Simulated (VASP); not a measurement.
Crystal: InSb.

```
CELL_PARAMETERS angstrom
5.92042 0.00000 0.00000
0.00000 5.93800 0.00000
0.00000 0.00000 3.22250
ATOMIC_POSITIONS crystal
In 0.00000 0.00000 0.00881
In 0.50000 0.50000 0.99120
Sb 0.00000 0.50000 0.27700
Sb 0.50000 0.00000 0.72300
```

Base run:

```yaml
Program: VASP 6.6.1
Functional: PBE
Potentials_or_basis: VASP PAW PBE potentials, release 64 (In_d, Sb)
Cutoff: 520 eV
k_mesh: 8 × 8 × 14
Occupations: fermi-dirac, width 0.3 eV
Spin: no spin polarisation
```

Its results: band gap on the k mesh zero (bands 18 and 19 overlap by 2.69 eV); pressure 0.5 GPa; largest force 0.045 eV/Å.

Problem. The run is repeated on the same cell with these changes: occupations from fermi-dirac, width 0.3 eV to fermi-dirac, width 0.1 eV. What comes out?

Solution. Band gap on the k mesh zero (bands 18 and 19 overlap by 2.69 eV); pressure 0.0 GPa; largest force 0.056 eV/Å.

Caveats: spin-orbit coupling is left out, which moves the levels of the heavy elements; so wide a smearing shifts energies and pressures (at least some runs).

Of two timed runs behind this (PBE single point; inputs of 4 atoms), the shorter took 2.9 min of wall time and the longer 3.2 min, on one MPI rank of Intel Xeon 6975P-C (Granite Rapids). Launch command: `mpirun -np 1 vasp_std > vasp.out`. The hosts were shared with other jobs.
